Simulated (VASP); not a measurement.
# RbPd (P2_1/m) in VASP: single point with PBE

Aim: the single point of RbPd with PBE.

Everything below comes from runs of VASP 6.6.1. Logs are shortened: lines on timing, memory, paths and dates and some standing lists are left out, and cuts for length are marked.

## 1. The cell of the first run

Symmetry: P2_1/m, No. 11, monoclinic system. The conventional cell has a = 5.189 Å, b = 4.748 Å, c = 6.284 Å, α = 90.00°, β = 113.39°, γ = 90.00°. Rb (site symmetry m) has 7 Pd at 3.36 to 3.72 Å and 6 Rb at 4.10 to 4.31 Å within 4.4 Å. Within 3.4 Å of Pd (site symmetry m) lie 2 Pd at 2.57 Å and 2 Rb at 3.36 to 3.39 Å.

## 2. Single point, PBE

Input file INCAR:

```
SYSTEM = RbPd
ALGO = Normal
EDIFF = 1E-6
ENCUT = 500
GGA = PE
GGA_COMPAT = .False.
ISIF = 2
ISMEAR = 0
LASPH = .True.
LCHARG = .False.
LREAL = .False.
LWAVE = .False.
NBANDS = 27
NELM = 120
PREC = Accurate
SIGMA = 0.1
```

Input file KPOINTS:

```
k-points
0
Gamma
  4 4 4
  0 0 0
```

Input file POSCAR:

```
RbPd
1.0
    5.1369100309      0.0000000000     -0.7322573696
    0.0000000000      4.7480253712      0.0000000000
   -1.6559229007      0.0000000000      6.0614265428
Rb Pd
2 2
Direct
    0.1430065143      0.2500000000      0.7899346667
    0.8569934857      0.7500000000      0.2100653333
    0.4588966312      0.2500000000      0.4147399067
    0.5411033688      0.7500000000      0.5852600933
```

Potentials or basis: VASP PAW PBE potentials, release 64 (Rb_sv, Pd).

Run with:

```
cat potpaw_PBE.64/Rb_sv/POTCAR potpaw_PBE.64/Pd/POTCAR > POTCAR
mpirun -np 1 vasp_std > vasp.out
```

OUTCAR:

```text
SYSTEM = RbPd
   EDIFF = 1E-6
   ENCUT = 500
   GGA = PE
   ISIF = 2
   ISMEAR = 0
   LASPH = .True.
   LREAL = .False.
   NELM = 120
   PREC = Accurate

 ion  position               nearest neighbor table
   1  0.143  0.250  0.790-   3 3.36   3 3.39   3 3.60   4 3.70   4 3.70   4 3.72   4 3.72   2 4.10
                             2 4.10   2 4.23   2 4.23   2 4.31   2 4.31
   2  0.857  0.750  0.210-   4 3.36   4 3.39   4 3.60   3 3.70   3 3.70   3 3.72   3 3.72   1 4.10
                             1 4.10   1 4.23   1 4.23   1 4.31   1 4.31
   3  0.459  0.250  0.415-   4 2.57   4 2.57   1 3.36   1 3.39   1 3.60   2 3.70   2 3.70   2 3.72
                             2 3.72
   4  0.541  0.750  0.585-   3 2.57   3 2.57   2 3.36   2 3.39   2 3.60   1 3.70   1 3.70   1 3.72
                             1 3.72

  LATTYP: Found a simple monoclinic cell.
 ALAT       =     5.1888385522
 B/A-ratio  =     0.9150458862
 C/A-ratio  =     1.2109738416
 COS(beta)  =    -0.3970287761

  Lattice vectors:

 A1 = (   5.1369100309,   0.0000000000,  -0.7322573696)
 A2 = (   0.0000000000,   4.7480253712,   0.0000000000)
 A3 = (  -1.6559229007,   0.0000000000,   6.0614265428)

Analysis of symmetry for initial positions (statically):
=====================================================================
 Subroutine PRICEL returns:
 Original cell was already a primitive cell.

 Routine SETGRP: Setting up the symmetry group for a
 simple monoclinic supercell.

 Subroutine GETGRP returns: Found  4 space group operations
 (whereof  2 operations were pure point group operations)
 out of a pool of  4 trial point group operations.

The static configuration has the point symmetry S_2 .
 The point group associated with its full space group is C_2h.

Analysis of symmetry for dynamics (positions and initial velocities):
=====================================================================
 Subroutine PRICEL returns:
 Original cell was already a primitive cell.

 Routine SETGRP: Setting up the symmetry group for a
 simple monoclinic supercell.

 Subroutine GETGRP returns: Found  4 space group operations
 (whereof  2 operations were pure point group operations)
 out of a pool of  4 trial point group operations.

The dynamic configuration has the point symmetry S_2 .
 The point group associated with its full space group is C_2h.

 Subroutine INISYM returns: Found  4 space group operations
 (whereof  2 operations are pure point group operations),
 and found     1 'primitive' translations

----------------------------------------------------------------------------------------

                                     Primitive cell

  volume of cell :     142.0820

  direct lattice vectors                    reciprocal lattice vectors
     5.136910031  0.000000000 -0.732257370     0.202557720  0.000000000  0.055336803
     0.000000000  4.748025371  0.000000000     0.000000000  0.210613870  0.000000000
    -1.655922901  0.000000000  6.061426543     0.024470210  0.000000000  0.171662689

  length of vectors
     5.188838552  4.748025371  6.283547755     0.209980455  0.210613870  0.173398011

  position of ions in fractional coordinates (direct lattice)
     0.143006514  0.250000000  0.789934667
     0.856993486  0.750000000  0.210065333
     0.458896631  0.250000000  0.414739907
     0.541103369  0.750000000  0.585260093

  ion indices of the primitive-cell ions
   primitive index   ion index
                 1           1
                 2           2
                 3           3
                 4           4

----------------------------------------------------------------------------------------

 KPOINTS: k-points

Automatic generation of k-mesh.
 Grid dimensions read from file:
 generate k-points for:    4    4    4

 Generating k-lattice:

  Cartesian coordinates                     Fractional coordinates (reciprocal lattice)
     0.050639430  0.000000000  0.013834201     0.250000000  0.000000000  0.000000000
     0.000000000  0.052653468  0.000000000     0.000000000  0.250000000  0.000000000
     0.006117553  0.000000000  0.042915672     0.000000000  0.000000000  0.250000000

  Length of vectors
     0.052495114  0.052653468  0.043349503

  Shift w.r.t. Gamma in fractional coordinates (k-lattice)
     0.000000000  0.000000000  0.000000000

 Subroutine IBZKPT returns following result:
 ===========================================

 Found     30 irreducible k-points:

 Following reciprocal coordinates:
            Coordinates               Weight
  0.000000  0.000000  0.000000      1.000000
  0.250000  0.000000  0.000000      2.000000
  0.500000  0.000000  0.000000      1.000000
  0.000000  0.250000  0.000000      2.000000
  0.250000  0.250000  0.000000      4.000000
  0.500000  0.250000  0.000000      2.000000
[... 16 lines left out ...]
  0.250000  0.000000  0.500000      2.000000
  0.500000  0.000000  0.500000      1.000000
 [... further k-points ...]
   k-points           NKPTS =     30   k-points in BZ     NKDIM =     30   number of bands    NBANDS=     27
   number of dos      NEDOS =    301   number of ions     NIONS =      4
   total plane-waves  NPLWV =  69120
   dimension x,y,z NGX =    40 NGY =   36 NGZ =   48
   dimension x,y,z NGXF=    80 NGYF=   72 NGZF=   96
   ions per type =               2   2
   NGX,Y,Z   is equivalent  to a cutoff of  12.82, 12.60, 12.70 a.u.
   NGXF,Y,Z  is equivalent  to a cutoff of  25.63, 25.21, 25.40 a.u.
 SYSTEM =  RbPd
   PREC   = accura    normal or accurate (medium, high low for compatibility)
   ISTART =      0    job   : 0-new  1-cont  2-samecut
   ICHARG =      2    charge: 1-file 2-atom 10-const
   ISPIN  =      1    spin polarized calculation?
   LNONCOLLINEAR =      F non collinear calculations
   LSORBIT =      F    spin-orbit coupling
   LASPH  =      T    aspherical Exc in radial PAW
   ENCUT  =  500.0 eV  36.75 Ry    6.06 a.u.   9.46  8.66 11.46*2*pi/ulx,y,z
   NELM   =    120;   NELMIN=  2; NELMDL= -5     # of ELM steps
   EDIFF  = 0.1E-05   stopping-criterion for ELM
   LREAL  =      F    real-space projection
   EDIFFG = 0.1E-04   stopping-criterion for IOM
   NSW    =      0    number of steps for IOM
   IBRION =     -1    ionic relax: 0-MD 1-quasi-New 2-CG
   NFREE  =      0    steps in history (QN), initial steepest desc. (CG)
   ISIF   =      2    stress and relaxation
   ISYM   =      2    0-nonsym 1-usesym 2-fastsym
   POTIM  = 0.5000    time-step for ionic-motion
   TEBEG  =    0.0;   TEEND  =   0.0 temperature during run
   PSTRESS=    0.0 pullay stress
   NELECT =      38.0000    total number of electrons
   NUPDOWN=      -1.0000    fix difference up-down
   EMIN   =  10.00;   EMAX   =-10.00  energy-range for DOS
   EFERMI =   0.00;   METHOD = LEGACY
   ISMEAR =     0;   SIGMA  =   0.10  broadening in eV -4-tet -1-fermi 0-gaus
   EFERMI_NEDOS =   21; number of points for ismear=-14 and -15
   IALGO  =     38    algorithm
   IMIX   =      4    mixing-type and parameters
     AMIX     =   0.40;   BMIX     =  1.00
     AMIX_MAG =   1.60;   BMIX_MAG =  1.00
  volume/ion in A,a.u.               =      35.52       239.70
  Fermi-wavevector in a.u.,A,eV,Ry     =   1.054767  1.993220 15.136922  1.112532
  Thomas-Fermi vector in A             =   2.189939
   LORBIT       =      0    0 simple, 1 ext, 2 COOP (PROOUT), +10 PAW based schemes
   GGA     = PE    functional components
   LHFCALC =     F    Hartree Fock is set to
   AEXX    =    0.0000 exact exchange contribution
   IVDW    =     0    specifies the selected vdW correction
   LEPSILON=     F    determine dielectric tensor
   LRPA    =     F    only Hartree local field effects (RPA)
 non-spin polarized calculation
 Gauss-broadening in eV      SIGMA  =   0.10
  energy-cutoff  :      500.00
  volume of cell :      142.08
 maximum number of plane-waves:      3637
 NGX is ok and might be reduce to    40
   NGX = 19   NGY = 17   NGZ = 23

 number of electron      37.9999999 magnetization

 Free energy of the ion-electron system (eV)
  ---------------------------------------------------
  ext. energy  EPLUGINS =         0.00000000
  ---------------------------------------------------
  free energy    TOTEN  =       -11.78338567 eV

  energy without entropy =      -11.76527330  energy(sigma->0) =      -11.77432949

 E-fermi :   2.0458     XC(G=0):  -8.0747

 val. band max:        1.9771001581   @ k =   0.0000   0.5000   0.0000
 cond. band min:       2.0507979070   @ k =   0.5000   0.0000   0.0000
 fundamental gap:      0.0736977489
 Fermi energy:         2.0457885422

 k-point     1 :       0.0000    0.0000    0.0000
  band No.  band energies     occupation
      1     -25.4381      2.00000
      2     -25.3924      2.00000
      3      -9.7391      2.00000
      4      -9.6382      2.00000
      5      -9.5655      2.00000
      6      -9.4549      2.00000
[... 19 lines left out ...]
     26       6.8711      0.00000
     27       7.0593      0.00000

 k-point     2 :       0.2500    0.0000    0.0000
  band No.  band energies     occupation
      1     -25.4327      2.00000
      2     -25.3968      2.00000
      3      -9.7318      2.00000
      4      -9.6173      2.00000
      5      -9.6012      2.00000
      6      -9.4816      2.00000
[... 19 lines left out ...]
     26       7.1690      0.00000
     27       7.6084      0.00000

 k-point     3 :       0.5000    0.0000    0.0000
  band No.  band energies     occupation
      1     -25.4253      2.00000
      2     -25.4030      2.00000
      3      -9.7290      2.00000
      4      -9.6484      2.00000
      5      -9.5877      2.00000
      6      -9.4868      2.00000
[... 594 lines left out ...]
      1     -25.4210      2.00000
      2     -25.4083      2.00000
      3      -9.7047      2.00000
      4      -9.6111      2.00000
      5      -9.5672      2.00000
      6      -9.5098      2.00000
[... 19 lines left out ...]
     26       7.4101      0.00000
     27       7.4840      0.00000

 k-point    24 :       0.5000    0.0000    0.5000
  band No.  band energies     occupation
      1     -25.4225      2.00000
      2     -25.4058      2.00000
      3      -9.7158      2.00000
      4      -9.6634      2.00000
      5      -9.5764      2.00000
      6      -9.4983      2.00000
[... 19 lines left out ...]
     26       7.1352      0.00000
     27       7.9458      0.00000

 [... further k-points ...]

------------------------ aborting loop because EDIFF is reached ----------------------------------------

  FORCE on cell =-STRESS in cart. coord.  units (eV):
  Direction    XX          YY          ZZ          XY          YZ          ZX
  --------------------------------------------------------------------------------------
  -------------------------------------------------------------------------------------
  Total        0.2645306      0.1551701     -0.0569970      0.0000000      0.0000000     -0.1667243
  in kB        2.9829594      1.7497640     -0.6427225      0.0000000      0.0000000     -1.8800549
  external PRESSURE =       1.3633336 kB  Pullay stress =       0.0000000 kB

 VOLUME and BASIS-vectors are now :
 -----------------------------------------------------------------------------
  energy-cutoff  :      500.00
  volume of cell :      142.08
      direct lattice vectors                 reciprocal lattice vectors
     5.136910031  0.000000000 -0.732257370     0.202557720  0.000000000  0.055336803
     0.000000000  4.748025371  0.000000000     0.000000000  0.210613870  0.000000000
    -1.655922901  0.000000000  6.061426543     0.024470210  0.000000000  0.171662689

 POSITION                                       TOTAL-FORCE (eV/Angst)
 -----------------------------------------------------------------------------------
     -0.57346      1.18701      4.68341        -0.000844      0.000000      0.006034
      4.05445      3.56102      0.64576         0.000844      0.000000     -0.006034
      1.67053      1.18701      2.17789         0.000573     -0.000000     -0.015650
      1.81045      3.56102      3.15128        -0.000573      0.000000      0.015650
 -----------------------------------------------------------------------------------
    total drift:                               -0.000000     -0.000000      0.000000

  FREE ENERGIE OF THE ION-ELECTRON SYSTEM (eV)
  ---------------------------------------------------
  free  energy   TOTEN  =       -11.7833856748 eV

  energy  without entropy=      -11.7652733024  energy(sigma->0) =      -11.77432949
```

It took 46 s on 1 thread of Intel Xeon 6975P-C (Granite Rapids), shared host; peak memory 0.3 GiB.

Results:

| Property | Result |
| --- | --- |
| Free energy | -11.7834 eV |
| Pressure | 0.1 GPa |
| Largest force | 0.016 eV/Å |
| Band gap on the k mesh | zero (bands 19 and 20 overlap by 0.51 eV) |

Forces on the atoms (eV/Å):
```
Rb  -0.001  0.000  0.006
Rb   0.001  0.000 -0.006
Pd   0.001  0.000 -0.016
Pd  -0.001  0.000  0.016
```

Stress tensor (GPa, compression positive):
```
 0.30  0.00 -0.19
 0.00  0.17  0.00
-0.19  0.00 -0.06
```

Levels at points of the mesh, in eV from the Fermi level:
```
           k point  band 17  band 18  band 19  band 20  band 21  band 22
(0.00, 0.00, 0.00)    -1.37    -1.00    -0.34     0.95     2.87     3.18
(0.50, 0.00, 0.00)    -1.17    -0.75    -0.31     0.01     1.94     2.11
(0.00, 0.50, 0.00)    -0.97    -0.97    -0.07    -0.07     3.13     3.13
(0.50, 0.50, 0.00)    -0.83    -0.83     0.17     0.17     2.37     2.37
(0.00, 0.00, 0.50)    -1.33    -0.97    -0.48    -0.33     3.01     3.27
(0.50, 0.00, 0.50)    -1.16    -0.75    -0.31     0.04     1.86     2.10
(0.00, 0.50, 0.50)    -0.76    -0.76    -0.21    -0.21     1.81     1.81
(0.50, 0.50, 0.50)    -0.82    -0.82     0.18     0.18     2.40     2.40
```
